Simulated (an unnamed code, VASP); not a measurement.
# AlN: VASP beside the unnamed code

File INCAR:

```
SYSTEM = AlN
  PREC = Accurate
  ENCUT = 520
  EDIFF = 1E-7
  ISMEAR = 0
  SIGMA = 0.1
  LREAL = .False.
  LASPH = .True.
  NELM = 80
  ALGO = Normal
  ISIF = 2
  LWAVE = .False.
  LCHARG = .False.
  GGA = PE
  NBANDS = 16
```

KPOINTS

```
Automatic mesh
0
Gamma
  6 6 4
  0 0 0
```

File POSCAR:

```
AlN
1.0
    3.4793693580      0.0000000000      0.0000000000
   -1.7396846790      3.0132222532      0.0000000000
    0.0000000000      0.0000000000      5.7107674597
Al N
2 2
Direct
    0.3333333333      0.6666666667      0.0000468390
    0.6666666667      0.3333333333      0.5000468390
    0.3333333333      0.6666666667      0.3749531610
    0.6666666667      0.3333333333      0.8749531610
```

Input for the unnamed code:

```yaml
crystal:
  lattice:
    - [3.479369358, 0.0, 0.0]
    - [-1.739684679, 3.0132222532, 0.0]
    - [0.0, 0.0, 5.7107674597]
  atoms:
    - { symbol: Al, position: [0.3333333333, 0.6666666667, 4.6839e-05] }
    - { symbol: Al, position: [0.6666666667, 0.3333333333, 0.500046839] }
    - { symbol: "N", position: [0.3333333333, 0.6666666667, 0.374953161] }
    - { symbol: "N", position: [0.6666666667, 0.3333333333, 0.874953161] }
basis:
  ecutwfc: 420
kpoints:
  mp_grid: { grid: [6, 6, 4] }
hamiltonian:
  xc: pbe
scf:
  occupations: { method: gaussian, width: 0.1 }
output:
  forces: true
  stress: true
  eigenvalues: true
```

Alike in both runs: task single point; functional PBE; k mesh 6 × 6 × 4; occupations gaussian, width 0.1 eV; no spin polarisation.

|  | VASP | unnamed code |
| --- | --- | --- |
| version | VASP 6.6.1 | unnamed code |
| potentials or method | VASP PAW PBE potentials, release 64 (Al, N), cutoff 520 eV | scalar-relativistic, plane waves, PAW |
| valence electrons in the cell | 16 | 16 |

|  | VASP | unnamed code | unnamed code less VASP |
| --- | --- | --- | --- |
| gap on the k mesh at the Fermi level (eV) | 1.45 | 1.45 | +0.003 |
| least direct gap on the mesh (eV) | 1.45 | 1.45 | +0.003 |
| rms of the force components (eV/Å) | 0.089 | 0.090 | +0.0003 |

Atom by atom the forces differ by 0.000 eV/Å (rms over components).

Run times:

|  | VASP | unnamed code |
| --- | --- | --- |
| wall time | not given | 1.5 s |
| run on | 1 core | 1 thread |
| processor | Intel Xeon 8259CL | Intel Xeon Platinum 8259CL (Skylake/Cascade Lake) |
| launch command | `mpirun -np 1 vasp_std > vasp.out` | `dft run input.yaml --threads 1 --pin off --max-ram 2560MiB --backend cpu --events-out ev --progress --plain --runs-dir out` |

Each run was timed once on a shared host, so it is rough. A time includes anything else that the run computed. The unnamed code was a development build.
